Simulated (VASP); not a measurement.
## TiO2: single point with PBE+D3(BJ)

The system is TiO2, a slab with vacuum.

```
Ti O
1.0
     2.75500    0.00000    0.00000
    -1.37750    2.38590    0.00000
     0.00000    0.00000   32.00000
Ti O
1 2
Direct
  0.00000 0.00000 0.50000
  0.33333 0.66667 0.53522
  0.33333 0.66667 0.46478
```

```json
{
 "Program": "VASP 6.6.1",
 "Task": "single point",
 "Functional": "PBE",
 "Dispersion": "D3(BJ)",
 "Potentials or basis": "VASP PAW PBE potentials, release 64 (Ti_sv, O)",
 "Cutoff": "520 eV",
 "k mesh": "12 × 12 × 1",
 "Occupations": "gaussian, width 0.02 eV",
 "Spin": "no spin polarisation"
}
```

| Quantity | Value |
| --- | --- |
| Largest force | 0.714 eV/Å |
| Band gap on the k mesh | 1.43 eV (least direct gap 1.58 eV) |
| Dispersion energy per atom | -0.157 eV |
| Ionisation potential of the upper face | 8.78 eV |

Forces in eV/Å, atoms in the order of the input:
```
Ti   0.000  0.000  0.000
O    0.000  0.000  0.714
O    0.000  0.000 -0.714
```

Levels at points of the mesh, in eV from the valence-band top:
```tsv
k point	band 9	band 10	band 11	band 12	band 13	band 14	band 15	band 16
(0.00, 0.00, 0.00)	-2.77	-1.39	-1.39	-0.37	3.46	4.78	4.78	4.92
(0.50, 0.00, 0.00)	-3.11	-2.84	-1.26	-0.27	1.95	4.70	4.75	5.87
```

Run time: 2.6 min on 1 thread of Intel(R) Xeon(R) Processor (Emerald Rapids), with other jobs on the host, peak memory 0.31 GiB.
